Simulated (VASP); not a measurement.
## W2N: single point with PBEsol

Crystal: W2N.

```xyz
9
Lattice="2.5783 0.0000 0.0000 -1.2891 2.2328 0.0000 0.0000 0.0000 16.0555" Properties=species:S:1:pos:R:3 pbc="T T T"
W     0.0000    0.0000    1.2191
W     0.0000    0.0000   14.8364
W     0.0000    1.4886    4.2149
W     1.2891    0.7443   11.8407
W     0.0000    1.4886    6.7049
W     1.2891    0.7443    9.3506
N     0.0000    0.0000    8.0278
N     0.0000    1.4886    2.4193
N     1.2891    0.7443   13.6362
```

This cell differs from its parent crystal: strain -0.080 along x and y, -0.080 along z.

```
Program             : VASP 6.6.1
Task                : single point
Functional          : PBEsol
Potentials or basis : VASP PAW PBE potentials, release 64 (W_sv, N)
Cutoff              : 520 eV
k mesh              : 18 × 18 × 4
Occupations         : gaussian, width 0.15 eV
Spin                : no spin polarisation
```

* Pressure: 132.5 GPa
* Largest force: 3.617 eV/Å
* Band gap on the k mesh: zero (an odd number of electrons rules out a gap without spin polarisation)

Forces in eV/Å, atoms in the order of the input:
```
W    0.000  0.000 -3.617
W    0.000  0.000  3.617
W    0.000  0.000  2.841
W    0.000  0.000 -2.841
W    0.000  0.000 -3.273
W    0.000  0.000  3.273
N    0.000  0.000  0.000
N    0.000  0.000  1.483
N    0.000  0.000 -1.483
```

Stress tensor (GPa, compression positive):
```
126.09   0.00   0.00
  0.00 126.09   0.00
  0.00   0.00 145.38
```

Levels at points of the mesh, in eV from the Fermi level:
| k point | band 46 | band 47 | band 48 | band 49 | band 50 | band 51 | band 52 | band 53 | band 54 | band 55 |
| --- | --- | --- | --- | --- | --- | --- | --- | --- | --- | --- |
| (0.00, 0.00, 0.00) | -1.27 | -0.80 | -0.80 | -0.71 | -0.71 | -0.61 | 0.34 | 0.34 | 0.36 | 0.36 |
| (0.50, 0.00, 0.00) | -0.79 | -0.43 | 0.64 | 1.14 | 1.19 | 1.22 | 1.54 | 3.19 | 3.78 | 3.99 |
| (0.00, 0.00, 0.50) | -1.23 | -0.80 | -0.80 | -0.71 | -0.71 | -0.66 | 0.32 | 0.32 | 0.39 | 0.39 |
| (0.50, 0.00, 0.50) | -0.47 | -0.14 | 0.48 | 0.94 | 0.98 | 1.60 | 1.66 | 2.52 | 3.90 | 4.71 |

It took 7.8 min on 1 thread of AMD EPYC 9R45 96-Core Processor (Zen 5) (shared host), peak memory 0.57 GiB.

Caveat: the cell differs from its parent crystal (strain -0.080 along x and y, -0.080 along z); the stress differs along the axes, from 126 to 145 GPa; the PAW data sets were made with another functional, which shifts forces and pressure a little; spin-orbit coupling is left out, which moves the levels of the heavy elements.
